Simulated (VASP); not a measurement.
Wanted: the native input for a VASP 6.6.1 run.

```
Task                   : single point
Functional             : PBE
Dispersion             : D3(BJ)
Potentials or basis    : VASP PAW PBE potentials, release 64 (Si, S)
Cutoff                 : 400 eV
k mesh                 : 2 × 2 × 2, shifted
Occupations            : fermi-dirac, width 0.02 eV
Spin                   : no spin polarisation
Dipole correction      : no
Further INCAR settings : ALGO = Normal; EDIFF = 1e-06; NBANDS = 63
```

The structure of SiS2 lies in POSCAR:

```
SiS2
1.0
    5.6500000000      0.0000000000      0.0000000000
    0.0000000000      9.5700000000      0.0000000000
   -2.8250000000     -4.7850000000      8.3100000000
Si S
6 12
Direct
    0.2616865550      0.2544073238      0.4984612515
    0.5851577114      0.5829479645      0.1763770156
    0.8889259642      0.9158566063      0.8310551143
    0.0870812794      0.0886758508      0.1644283995
    0.4092142104      0.4118479756      0.8252779783
    0.7561601259      0.7481230798      0.5043220217
    0.4563462504      0.5525517636      0.3405632972
    0.7944283833      0.8811409432      0.0090854392
    0.1467203196      0.1963775436      0.6555358604
    0.1790927477      0.1225001198      0.9849883273
    0.5347391926      0.4677554972      0.6723049338
    0.8941256669      0.7691334974      0.3330548736
    0.4001279952      0.0602359481      0.3233182912
    0.7188465793      0.3833364761      1.0025667870
    0.0503963626      0.7245081558      0.6841778580
    0.2750136679      0.6075148875      1.0008404332
    0.6006315233      0.9477682618      0.6631837545
    0.9598456072      0.2855486107      0.3304487365
```

This cell differs from its parent crystal: dynamics (nve) at 200 K, volume x 1.0, from the last frame before.

One way to write it, as run:

INCAR

```
PREC = Accurate
ENCUT = 400
EDIFF = 1E-6
ISMEAR = -1
SIGMA = 0.02
LREAL = F
LASPH = T
NELM = 120
ALGO = Normal
ISIF = 2
LWAVE = F
LCHARG = T
GGA = PE
IVDW = 12
LELF = T
LVHAR = T
NBANDS = 63
GGA_COMPAT = F
```

KPOINTS

```
Automatic mesh
0
Gamma
  2 2 2
  0.5 0.5 0.5
```

Potentials or basis: VASP PAW PBE potentials, release 64 (Si, S).

The run is started by

```bash
$ cat potpaw_PBE.64/Si/POTCAR potpaw_PBE.64/S/POTCAR > POTCAR
$ mpirun -np 1 vasp_std > vasp.out
```

Results of the run:

| Quantity | Value |
| --- | --- |
| Pressure | -1.5 GPa |
| Largest force | 1.887 eV/Å |
| Band gap on the k mesh | 3.03 eV (least direct gap 3.15 eV) |
| Dispersion energy per atom | -0.233 eV |

Caveat: the k points lie up to 0.59 Å⁻¹ apart; the atoms stand as in a frame of molecular dynamics; a shifted mesh leaves out Γ, where band edges can lie; forces of over 1 eV/Å act on the atoms, so gaps and moduli don't describe the material at rest.

Wall time 5.6 min on 1 thread of Intel Xeon 8259CL, on a shared host, peak memory 0.43 GiB.
